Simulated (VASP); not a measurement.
# SiRh3 (I4/mmm) in VASP: a series of runs

SiRh3 is run at these levels: PBEsol; tasks: relaxation of cell and atoms.

Everything below comes from runs of VASP 6.6.1. Logs are shortened: lines on timing, memory, paths and dates and some standing lists are left out, and cuts for length are marked.

### 1 The cell of the first run

It takes space group I4/mmm (No. 139, tetragonal). Conventional cell: a = 3.867 Å, b = 3.867 Å, c = 7.339 Å, α = 90.00°, β = 90.00°, γ = 90.00°. Within 3.5 Å of Rh (site symmetry 4/mmm) lie 8 Rh at 2.67 Å and 4 Si at 2.73 Å. Rh (site symmetry -4m2) has 8 Rh at 2.67 to 2.73 Å and 4 Si at 2.67 Å within 3.5 Å. Si (site symmetry 4/mmm) has 12 Rh at 2.67 to 2.73 Å within 3.5 Å.

### 2 Relaxation of cell and atoms, PBEsol, target pressure 20 GPa, at which the enthalpy is minimised

Input file INCAR:

```
SYSTEM = SiRh3
ALGO = Fast
EDIFF = 1E-7
EDIFFG = -0.01
ENCUT = 600
GGA = PS
IBRION = 2
ISIF = 3
ISMEAR = -1
LASPH = .TRUE.
LCHARG = .FALSE.
LREAL = .FALSE.
LWAVE = .FALSE.
NELM = 80
NSW = 60
PREC = Accurate
PSTRESS = 200.0
SIGMA = 0.05
```

Input file KPOINTS:

```
k-points
0
G
  10 10 10
  0 0 0
```

Input file POSCAR:

```
SiRh3
1.0
   -1.9335680000      1.9335680000      3.6693440000
    1.9335680000     -1.9335680000      3.6693440000
    1.9335680000      1.9335680000     -3.6693440000
Rh Si
3 1
Direct
    0.5000000000      0.5000000000      0.0000000000
    0.2500000000      0.7500000000      0.5000000000
    0.7500000000      0.2500000000      0.5000000000
    0.0000000000      0.0000000000      0.0000000000
```

Potentials or basis: VASP PAW PBE potentials, release 64 (Rh_pv, Si).

Command:

```sh
> cat potpaw_PBE.64/Rh_pv/POTCAR potpaw_PBE.64/Si/POTCAR > POTCAR
> mpirun -np 1 vasp_std > vasp.out
```

OUTCAR:

```text
SYSTEM = SiRh3
   EDIFF = 1E-7
   EDIFFG = -0.01
   ENCUT = 600
   GGA = PS
   IBRION = 2
   ISIF = 3
   ISMEAR = -1
   LASPH = .TRUE.
   LREAL = .FALSE.
   NELM = 80
   NSW = 60
   PREC = Accurate
   PSTRESS = 200.0

 ion  position               nearest neighbor table
   1  0.500  0.500  0.000-   2 2.67   3 2.67   2 2.67   3 2.67   2 2.67   3 2.67   2 2.67   3 2.67
                             4 2.73   4 2.73   4 2.73   4 2.73
   2  0.250  0.750  0.500-   4 2.67   1 2.67   1 2.67   4 2.67   1 2.67   4 2.67   4 2.67   1 2.67
                             3 2.73   3 2.73   3 2.73   3 2.73
   3  0.750  0.250  0.500-   1 2.67   4 2.67   1 2.67   4 2.67   1 2.67   4 2.67   1 2.67   4 2.67
                             2 2.73   2 2.73   2 2.73   2 2.73
   4  0.000  0.000  0.000-   3 2.67   2 2.67   2 2.67   3 2.67   2 2.67   3 2.67   3 2.67   2 2.67
                             1 2.73   1 2.73   1 2.73   1 2.73

  LATTYP: Found a body centered tetragonal cell.
 ALAT       =     3.8671360000
 C/A-ratio  =     1.8977062095

  Lattice vectors:

 A1 = (  -1.9335680000,   1.9335680000,   3.6693440000)
 A2 = (   1.9335680000,  -1.9335680000,   3.6693440000)
 A3 = (   1.9335680000,   1.9335680000,  -3.6693440000)

Analysis of symmetry for initial positions (statically):
=====================================================================
 Subroutine PRICEL returns:
 Original cell was already a primitive cell.

 Routine SETGRP: Setting up the symmetry group for a
 body centered tetragonal supercell.

 Subroutine GETGRP returns: Found 16 space group operations
 (whereof 16 operations were pure point group operations)
 out of a pool of 16 trial point group operations.

The static configuration has the point symmetry D_4h.

Analysis of symmetry for dynamics (positions and initial velocities):
=====================================================================
 Subroutine PRICEL returns:
 Original cell was already a primitive cell.

 Routine SETGRP: Setting up the symmetry group for a
 body centered tetragonal supercell.

 Subroutine GETGRP returns: Found 16 space group operations
 (whereof 16 operations were pure point group operations)
 out of a pool of 16 trial point group operations.

The dynamic configuration has the point symmetry D_4h.

 Subroutine INISYM returns: Found 16 space group operations
 (whereof 16 operations are pure point group operations),
 and found     1 'primitive' translations

----------------------------------------------------------------------------------------

                                     Primitive cell

  volume of cell :      54.8741

  direct lattice vectors                    reciprocal lattice vectors
    -1.933568000  1.933568000  3.669344000     0.000000000  0.258589302  0.136264139
     1.933568000 -1.933568000  3.669344000     0.258589302  0.000000000  0.136264139
     1.933568000  1.933568000 -3.669344000     0.258589302  0.258589302  0.000000000

  length of vectors
     4.576183542  4.576183542  4.576183542     0.292294958  0.292294958  0.365700498

  position of ions in fractional coordinates (direct lattice)
     0.500000000  0.500000000  0.000000000
     0.250000000  0.750000000  0.500000000
     0.750000000  0.250000000  0.500000000
     0.000000000  0.000000000  0.000000000

  ion indices of the primitive-cell ions
   primitive index   ion index
                 1           1
                 2           2
                 3           3
                 4           4

----------------------------------------------------------------------------------------

 KPOINTS: k-points

Automatic generation of k-mesh.
 Grid dimensions read from file:
 generate k-points for:   10   10   10

 Generating k-lattice:

  Cartesian coordinates                     Fractional coordinates (reciprocal lattice)
     0.000000000  0.025858930  0.013626414     0.100000000  0.000000000  0.000000000
     0.025858930  0.000000000  0.013626414     0.000000000  0.100000000  0.000000000
     0.025858930  0.025858930  0.000000000     0.000000000  0.000000000  0.100000000

  Length of vectors
     0.029229496  0.029229496  0.036570050

  Shift w.r.t. Gamma in fractional coordinates (k-lattice)
     0.000000000  0.000000000  0.000000000

 Subroutine IBZKPT returns following result:
 ===========================================

 Found    102 irreducible k-points:

 Following reciprocal coordinates:
            Coordinates               Weight
  0.000000  0.000000  0.000000      1.000000
  0.100000 -0.000000  0.000000      8.000000
  0.200000 -0.000000  0.000000      8.000000
  0.300000 -0.000000  0.000000      8.000000
  0.400000 -0.000000  0.000000      8.000000
  0.500000 -0.000000  0.000000      4.000000
[... 16 lines left out ...]
  0.300000  0.300000  0.000000      8.000000
  0.400000  0.300000  0.000000     16.000000
 [... further k-points ...]
   k-points           NKPTS =    102   k-points in BZ     NKDIM =    102   number of bands    NBANDS=     29
   number of dos      NEDOS =    301   number of ions     NIONS =      4
   total plane-waves  NPLWV =  64000
   dimension x,y,z NGX =    40 NGY =   40 NGZ =   40
   dimension x,y,z NGXF=    80 NGYF=   80 NGZF=   80
   ions per type =               3   1
   NGX,Y,Z   is equivalent  to a cutoff of  14.53, 14.53, 14.53 a.u.
   NGXF,Y,Z  is equivalent  to a cutoff of  29.06, 29.06, 29.06 a.u.
 SYSTEM =  SiRh3
   PREC   = accura    normal or accurate (medium, high low for compatibility)
   ISTART =      0    job   : 0-new  1-cont  2-samecut
   ICHARG =      2    charge: 1-file 2-atom 10-const
   ISPIN  =      1    spin polarized calculation?
   LNONCOLLINEAR =      F non collinear calculations
   LSORBIT =      F    spin-orbit coupling
   LASPH  =      T    aspherical Exc in radial PAW
   ENCUT  =  600.0 eV  44.10 Ry    6.64 a.u.   9.14  9.14  9.14*2*pi/ulx,y,z
   NELM   =     80;   NELMIN=  2; NELMDL= -5     # of ELM steps
   EDIFF  = 0.1E-06   stopping-criterion for ELM
   LREAL  =      F    real-space projection
   EDIFFG = -.1E-01   stopping-criterion for IOM
   NSW    =     60    number of steps for IOM
   IBRION =      2    ionic relax: 0-MD 1-quasi-New 2-CG
   NFREE  =      1    steps in history (QN), initial steepest desc. (CG)
   ISIF   =      3    stress and relaxation
   ISYM   =      2    0-nonsym 1-usesym 2-fastsym
   POTIM  = 0.5000    time-step for ionic-motion
   TEBEG  =    0.0;   TEEND  =   0.0 temperature during run
   PSTRESS=  200.0 pullay stress
   NELECT =      49.0000    total number of electrons
   NUPDOWN=      -1.0000    fix difference up-down
   EMIN   =  10.00;   EMAX   =-10.00  energy-range for DOS
   EFERMI =   0.00;   METHOD = LEGACY
   ISMEAR =    -1;   SIGMA  =   0.05  broadening in eV -4-tet -1-fermi 0-gaus
   EFERMI_NEDOS =   21; number of points for ismear=-14 and -15
   IALGO  =     68    algorithm
   IMIX   =      4    mixing-type and parameters
     AMIX     =   0.40;   BMIX     =  1.00
     AMIX_MAG =   1.60;   BMIX_MAG =  1.00
  volume/ion in A,a.u.               =      13.72        92.58
  Fermi-wavevector in a.u.,A,eV,Ry     =   1.576465  2.979087 33.813782  2.485243
  Thomas-Fermi vector in A             =   2.677294
   LORBIT       =      0    0 simple, 1 ext, 2 COOP (PROOUT), +10 PAW based schemes
   GGA     = PS    functional components
   LHFCALC =     F    Hartree Fock is set to
   AEXX    =    0.0000 exact exchange contribution
   IVDW    =     0    specifies the selected vdW correction
   LEPSILON=     F    determine dielectric tensor
   LRPA    =     F    only Hartree local field effects (RPA)
 conjugate gradient relaxation of ions
 non-spin polarized calculation
 RMM-DIIS sequential band-by-band and
  energy-cutoff  :      600.00
  volume of cell :       54.87
 maximum number of plane-waves:      1870
 NGX is ok and might be reduce to    40

--------------------------------------- Ionic step        1  -------------------------------------------

 number of electron      48.9999999 magnetization

 Free energy of the ion-electron system (eV)
  ---------------------------------------------------
  ext. energy  EPLUGINS =         0.00000000
  ---------------------------------------------------
  free energy    TOTEN  =       -31.71415644 eV

  energy without entropy =      -31.67331436  energy(sigma->0) =      -31.69373540

------------------------ aborting loop because EDIFF is reached ----------------------------------------

  FORCE on cell =-STRESS in cart. coord.  units (eV):
  Direction    XX          YY          ZZ          XY          YZ          ZX
  --------------------------------------------------------------------------------------
  -------------------------------------------------------------------------------------
  Total       -3.7213674     -3.7213674     -3.5884568      0.0000000     -0.0000000      0.0000000
  in kB     -108.6540234   -108.6540234   -104.7733874      0.0000000     -0.0000000      0.0000000
  external PRESSURE =    -307.3604781 kB  Pullay stress =     200.0000000 kB

 VOLUME and BASIS-vectors are now :
 -----------------------------------------------------------------------------
  energy-cutoff  :      600.00
  volume of cell :       54.87
      direct lattice vectors                 reciprocal lattice vectors
    -1.933568000  1.933568000  3.669344000     0.000000000  0.258589302  0.136264139
     1.933568000 -1.933568000  3.669344000     0.258589302  0.000000000  0.136264139
     1.933568000  1.933568000 -3.669344000     0.258589302  0.258589302  0.000000000
[... 290 lines left out ...]
  FREE ENERGIE OF THE ION-ELECTRON SYSTEM (eV)
  ---------------------------------------------------
  free  energy   TOTEN  =       -31.6131447700 eV

  energy  without entropy=      -31.5779928030  energy(sigma->0) =      -31.59556879

  enthalpy is  TOTEN    =       -25.4536817011 eV   P V=        6.1594630689

--------------------------------------- Ionic step        9  -------------------------------------------

 number of electron      48.9999996 magnetization

 Free energy of the ion-electron system (eV)
  ---------------------------------------------------
  ext. energy  EPLUGINS =         0.00000000
  ---------------------------------------------------
  free energy    TOTEN  =       -31.61041164 eV

  energy without entropy =      -31.57523104  energy(sigma->0) =      -31.59282134

 E-fermi :  13.5040     XC(G=0): -14.1541

 val. band max:       13.5022295717   @ k =   0.5000   0.1000   0.0000
 cond. band min:      13.5064818381   @ k =   0.4000   0.3000   0.1000
 fundamental gap:      0.0042522664
 Fermi energy:        13.5039908305

 k-point     1 :       0.0000    0.0000    0.0000
  band No.  band energies     occupation
      1     -33.7472      2.00000
      2     -33.5657      2.00000
      3     -33.5657      2.00000
      4     -33.4313      2.00000
      5     -33.4313      2.00000
      6     -33.3191      2.00000
[... 757 lines left out ...]
     28      15.4568      0.00000
     29      18.0969      0.00000

 [... further k-points ...]

------------------------ aborting loop because EDIFF is reached ----------------------------------------

  FORCE on cell =-STRESS in cart. coord.  units (eV):
  Direction    XX          YY          ZZ          XY          YZ          ZX
  --------------------------------------------------------------------------------------
  -------------------------------------------------------------------------------------
  Total        6.1199795      6.1199795      6.1861819      0.0000000     -0.0000000      0.0000000
  in kB      198.8153165    198.8153165    200.9659852      0.0000000     -0.0000000      0.0000000
  external PRESSURE =      -0.4677939 kB  Pullay stress =     200.0000000 kB

 VOLUME and BASIS-vectors are now :
 -----------------------------------------------------------------------------
  energy-cutoff  :      600.00
  volume of cell :       49.32
      direct lattice vectors                 reciprocal lattice vectors
    -1.863317157  1.863317157  3.551216554     0.000000000  0.268338644  0.140796821
     1.863317157 -1.863317157  3.551216554     0.268338644  0.000000000  0.140796821
     1.863317157  1.863317157 -3.551216554     0.268338644  0.268338644  0.000000000

 POSITION                                       TOTAL-FORCE (eV/Angst)
 -----------------------------------------------------------------------------------
      0.00000      0.00000      3.55122         0.000000      0.000000     -0.000000
      1.86332      0.00000      1.77561         0.000000     -0.000000      0.000000
      0.00000      1.86332      1.77561        -0.000000     -0.000000      0.000000
      0.00000      0.00000     -0.00000         0.000000      0.000000     -0.000000
 -----------------------------------------------------------------------------------
    total drift:                                0.000000     -0.000000      0.000000

  FREE ENERGIE OF THE ION-ELECTRON SYSTEM (eV)
  ---------------------------------------------------
  free  energy   TOTEN  =       -31.6104116370 eV

  energy  without entropy=      -31.5752310400  energy(sigma->0) =      -31.59282134

  enthalpy is  TOTEN    =       -25.4539648935 eV   P V=        6.1564467435

 reached required accuracy - stopping structural energy minimisation
```

It took 72 min on 1 thread of Intel Xeon 8259CL, shared host; peak memory 0.37 GiB.

What came out:

```yaml
Free_energy: -31.6104 eV
Relaxed_volume: 12.33 Å³/atom
Relaxed_cell: a = 4.422 Å, b = 4.422 Å, c = 4.422 Å, α = 130.16°, β = 130.16°, γ = 73.15°
Space_group_after_relaxing_to_0.1_Å: I4/mmm (No. 139)
Energy_change_on_relaxing_the_run_minimises_the_enthalpy: +25.9 meV/atom
Ionic_steps: 9
Pressure_after_relaxing: 20.0 GPa
Band_gap_on_the_k_mesh: zero (an odd number of electrons rules out a gap without spin polarisation)
```

Stress tensor (GPa, compression positive):
```
19.88  0.00  0.00
 0.00 19.88  0.00
 0.00  0.00 20.10
```

The path:
```tsv
step	energy change (eV)	largest force (eV/Å)	pressure (GPa)	volume (Å³)
1	0.0000	0.0000	-10.74	54.87
2	8.2636	0.0000	235.71	36.51
3	0.0361	0.0000	15.51	49.93
4	0.0795	0.0000	18.47	49.52
5	0.1044	0.0000	19.96	49.32
6	0.1180	0.0000	20.76	49.21
7	0.0741	0.0000	18.10	49.57
8	0.1010	0.0000	19.80	49.34
9	0.1037	0.0000	19.95	49.32
```

Final structure:
```
CELL_PARAMETERS angstrom
-1.86332 1.86332 3.55122
1.86332 -1.86332 3.55122
1.86332 1.86332 -3.55122
ATOMIC_POSITIONS crystal
Rh 0.50000 0.50000 0.00000
Rh 0.25000 0.75000 0.50000
Rh 0.75000 0.25000 0.50000
Si 0.00000 0.00000 0.00000
```

Levels at points of the mesh, in eV from the Fermi level:
```csv
k point,band 21,band 22,band 23,band 24,band 25,band 26,band 27,band 28
"(0.00, 0.00, 0.00)",-1.10,-0.98,-0.98,-0.40,0.43,1.00,3.43,4.03
"(0.50, 0.00, 0.00)",-2.13,-1.87,-1.64,-1.58,0.13,0.52,2.22,3.90
"(0.50, 0.50, 0.00)",-2.06,-1.41,-1.37,-1.37,-0.87,-0.12,0.22,2.03
"(0.50, 0.50, 0.50)",-1.36,-0.43,-0.43,-0.42,0.13,0.13,0.44,0.99
```

Caveat: the cell is relaxed towards a set pressure, so the run minimises the enthalpy, not the energy; the PAW data sets were made with another functional, which shifts forces and pressure a little.

### 3 Relaxation of cell and atoms, PBEsol, target pressure 30 GPa, at which the enthalpy is minimised

Input file INCAR:

```
PREC = Accurate
ENCUT = 600
EDIFF = 1E-6
ISMEAR = -1
SIGMA = 0.05
LREAL = F
LASPH = T
NELM = 80
ALGO = Fast
ISIF = 3
LWAVE = F
LCHARG = F
GGA = PS
IBRION = 2
NSW = 60
EDIFFG = -0.01
PSTRESS = 300.0
```

Input file KPOINTS:

```
Automatic mesh
0
Gamma
  10 10 10
```

POSCAR is that of step 2.

Potentials or basis: VASP PAW PBE potentials, release 64 (Rh_pv, Si).

Command:

```sh
> cat potpaw_PBE.64/Rh_pv/POTCAR potpaw_PBE.64/Si/POTCAR > POTCAR
> mpirun -np 1 vasp_std > vasp.out
```

It took 65 min on 1 thread of Intel Xeon 8259CL, shared host; peak memory 0.37 GiB.

The run converged. Its results:

- Free energy: -31.4153 eV
- Relaxed volume: 12.02 Å³/atom
- Relaxed cell: a = 4.387 Å, b = 4.387 Å, c = 4.387 Å, α = 130.22°, β = 130.22°, γ = 73.06°
- Space group after relaxing (to 0.1 Å): I4/mmm (No. 139)
- Energy change on relaxing (the run minimises the enthalpy): +74.7 meV/atom
- Ionic steps: 10
- Pressure after relaxing: 30.0 GPa
- Band gap on the k mesh: zero (an odd number of electrons rules out a gap without spin polarisation)

The path:
| step | energy change (eV) | largest force (eV/Å) | pressure (GPa) | volume (Å³) |
| --- | --- | --- | --- | --- |
| 1 | 0.0000 | 0.0000 | -10.74 | 54.87 |
| 2 | 18.6377 | 0.0000 | 460.30 | 31.57 |
| 3 | 0.1266 | 0.0000 | 21.37 | 49.14 |
| 4 | 0.2165 | 0.0000 | 26.01 | 48.54 |
| 5 | 0.3046 | 0.0000 | 30.29 | 48.03 |
| 6 | 0.2803 | 0.0000 | 29.15 | 48.16 |
| 7 | 0.2814 | 0.0000 | 29.20 | 48.16 |
| 8 | 0.2824 | 0.0000 | 29.23 | 48.15 |
| 9 | 0.3192 | 0.0000 | 30.85 | 47.95 |
| 10 | 0.2989 | 0.0000 | 30.00 | 48.06 |

Final structure:
```cif
data_structure
_symmetry_space_group_name_H-M 'P 1'
_symmetry_Int_Tables_number 1
_cell_length_a 4.3866
_cell_length_b 4.3866
_cell_length_c 4.3866
_cell_angle_alpha 130.219
_cell_angle_beta 130.219
_cell_angle_gamma 73.057
_cell_volume 48.06
loop_
_atom_site_label
_atom_site_type_symbol
_atom_site_fract_x
_atom_site_fract_y
_atom_site_fract_z
_atom_site_occupancy
Rh1 Rh 0.50000 0.50000 0.00000 1
Rh2 Rh 0.25000 0.75000 0.50000 1
Rh3 Rh 0.75000 0.25000 0.50000 1
Si1 Si 0.00000 0.00000 0.00000 1
```

Levels at points of the mesh, in eV from the Fermi level:
| k point | band 20 | band 21 | band 22 | band 23 | band 24 | band 25 | band 26 | band 27 | band 28 | band 29 |
| --- | --- | --- | --- | --- | --- | --- | --- | --- | --- | --- |
| (0.00, 0.00, 0.00) | -1.37 | -1.16 | -1.02 | -1.02 | -0.40 | 0.40 | 1.06 | 3.62 | 4.10 | 4.10 |
| (0.50, 0.00, 0.00) | -3.32 | -2.21 | -1.96 | -1.72 | -1.65 | 0.13 | 0.55 | 2.28 | 4.02 | 5.76 |
| (0.50, 0.50, 0.00) | -2.82 | -2.14 | -1.45 | -1.43 | -1.42 | -0.90 | -0.13 | 0.24 | 2.12 | 4.04 |
| (0.50, 0.50, 0.50) | -2.74 | -1.43 | -0.44 | -0.44 | -0.42 | 0.14 | 0.14 | 0.46 | 1.06 | 6.85 |

Caveat: the cell is relaxed towards a set pressure, so the run minimises the enthalpy, not the energy; the PAW data sets were made with another functional, which shifts forces and pressure a little.
